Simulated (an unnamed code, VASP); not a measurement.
# Two plane-wave programs on PtAuC6N6

```xyz
14
Lattice="0.0000 5.0945 5.0945 5.0945 0.0000 5.0945 5.0945 5.0945 0.0000" Properties=species:S:1:pos:R:3 pbc="T T T"
Pt    5.0945    5.0945    5.0945
C     1.9170    5.0945    5.0945
C     5.0945    1.9170    5.0945
C     5.0945    5.0945    1.9170
C     8.2720    5.0945    5.0945
C     5.0945    8.2720    5.0945
C     5.0945    5.0945    8.2720
Au    0.0000    0.0000    0.0000
N     3.0870    5.0945    5.0945
N     5.0945    3.0870    5.0945
N     5.0945    5.0945    3.0870
N     7.1020    5.0945    5.0945
N     5.0945    7.1020    5.0945
N     5.0945    5.0945    7.1020
```

Alike in both runs: task relaxation of cell and atoms; functional PBE; k mesh 4 × 4 × 4; occupations gaussian, width 0.1 eV; no spin polarisation.

```csv
,VASP,unnamed code
version,VASP 6.6.1,unnamed code
potentials or method,"VASP PAW PBE potentials, release 64 (Pt, C, Au, N)","scalar-relativistic, plane waves, PAW"
plane-wave cutoff (eV),600,420
valence electrons in the cell,75,91
```

```csv
,VASP,unnamed code,unnamed code less VASP
"gap on the k mesh at the Fermi level, each at its own relaxed structure (eV)",none,none,-
relaxed volume (Å³/atom),23.31,23.24,-0.064
relaxed length of the cell vector where the two differ most in proportion (Å),7.728,7.721,-0.0071
```

A gap of «none» marks a metal or a gap that the smearing closes. VASP's potentials hold 75 valence electrons a cell and the unnamed code's 91, so a difference there can come from the potentials and not from the codes.

Neither program's run includes spin-orbit coupling. Noted on VASP's run: the standard files for N, O and F lose accuracy on very short bonds; the volume moved by over 15 %.

Time and hardware:

- unnamed code: 34 s of wall time on 1 thread of an AMD EPYC 9R45 (Zen 5), started by `dft run input.yaml --threads 1 --pin off --max-ram 2560MiB --backend cpu --events-out ev --progress --plain --runs-dir out`.

Each time is that of a single run on a host shared with other jobs, which can slow it. The unnamed code's time covers its whole relaxation, of 11 steps. The unnamed code was a development build. These times show the scale of the cost.
